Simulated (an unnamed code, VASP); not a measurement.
# Re2C in VASP and in the unnamed code

```
Re C
1.0
     2.85577    0.00000    0.00000
    -1.42789    2.47317    0.00000
     0.00000    0.00000    9.86286
Re C
4 2
Direct
  0.33333 0.66667 0.60835
  0.66667 0.33333 0.10835
  0.66667 0.33333 0.39165
  0.33333 0.66667 0.89165
  0.33333 0.66667 0.25000
  0.66667 0.33333 0.75000
```

Alike in both runs: task single point; functional r2SCAN; k mesh 9 × 9 × 2; occupations gaussian, width 0.1 eV; no spin polarisation.

|  | VASP | unnamed code |
| --- | --- | --- |
| version | VASP 6.6.1 | unnamed code |
| potentials or method | VASP PAW PBE potentials, release 64 (Re, C) | scalar-relativistic, plane waves, PAW |
| plane-wave cutoff (eV) | 660 | 500 |
| valence electrons in the cell | 36 | 68 |

VASP gave:

| Property | Result |
| --- | --- |
| gap on the k mesh at the Fermi level (eV) | none |
| pressure (GPa) | -1.6 |
| traceless stress, the component that is largest in VASP (GPa) | 1.62 |
| rms of the force components (eV/Å) | 0.150 |

Q: Estimate the unnamed code's values.

A: gap on the k mesh at the Fermi level (eV): none; pressure (GPa): -3.5; traceless stress, the component that is largest in VASP (GPa): 1.36; rms of the force components (eV/Å): 0.072.

VASP's potentials were made for PBE, not for r2SCAN. Atom by atom the forces differ by 0.078 eV/Å (rms over components). A gap of «none» marks a metal or a gap that the smearing closes. With one functional, cell and mesh, what is left measures potentials, basis and numerics. VASP's potentials hold 36 valence electrons a cell and the unnamed code's 68, so a difference there can come from the potentials and not from the codes.

Spin-orbit coupling is off throughout.

Run times:

- unnamed code: 15 s of wall time on 1 thread of an Intel Xeon at 2.5 GHz (Skylake/Cascade Lake), started by `dft run input.yaml --threads 1 --pin off --max-ram 3072MiB --backend cpu --events-out ev --progress --plain --runs-dir out`.

Each run was timed once on a host shared with other jobs, which can slow it. A time includes anything else that the run computed. The unnamed code was a development build. These times show the scale of the cost.
